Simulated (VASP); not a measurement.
Wanted: the native input for a VASP 6.6.1 run.

```
Task                   : single point
Functional             : PBE
Potentials or basis    : VASP PAW PBE potentials, release 64 (Be, Zn, Se)
Cutoff                 : 520 eV
k mesh                 : 8 × 8 × 8
Occupations            : fermi-dirac, width 0.02 eV
Spin                   : no spin polarisation
Dipole correction      : no
Further INCAR settings : ALGO = Fast; EDIFF = 1e-07; NBANDS = 21
```

The structure of BeZnSe2 lies in POSCAR:

```
BeZnSe2
1.0
    2.0097240080      1.1603146970      6.5918939093
   -2.0097240080      1.1603146970      6.5918939093
    0.0000000000     -2.3206293940      6.5918939093
Be Zn Se
1 1 2
Direct
    0.9985970370     -0.0014029630     -0.0014029630
    0.4999912169      0.4999912169      0.4999912169
    0.3701055476      0.3701055476      0.3701055476
    0.8813061986      0.8813061986      0.8813061986
```

This cell differs from its parent crystal: strain +4.9%.

The input as run:

INCAR

```
SYSTEM = BeZnSe2
ALGO = Fast ; EDIFF = 1E-7
ENCUT = 520 ; GGA = PE
ISIF = 2 ; ISMEAR = -1
LASPH = .True. ; LCHARG = .False.
LREAL = .False. ; LWAVE = .False.
NBANDS = 21 ; NELM = 100
PREC = Accurate ; SIGMA = 0.02
```

KPOINTS

```
k-points
0
Gamma
  8 8 8
  0 0 0
```

Potentials or basis: VASP PAW PBE potentials, release 64 (Be, Zn, Se).

The run is started by

```console
$ cat potpaw_PBE.64/Be/POTCAR potpaw_PBE.64/Zn/POTCAR potpaw_PBE.64/Se/POTCAR > POTCAR
$ mpirun -np 1 vasp_std > vasp.out
```

Results of the run:

```
Pressure               : -5.9 GPa
Largest force          : 0.135 eV/Å
Band gap on the k mesh : 1.65 eV
```

Caveat: the cell differs from its parent crystal (strain +4.9%); the cell stands under tension.

Run time: 4.2 min on 1 thread of Intel(R) Xeon(R) 6975P-C (Granite Rapids), on a shared host, peak memory 0.47 GiB.
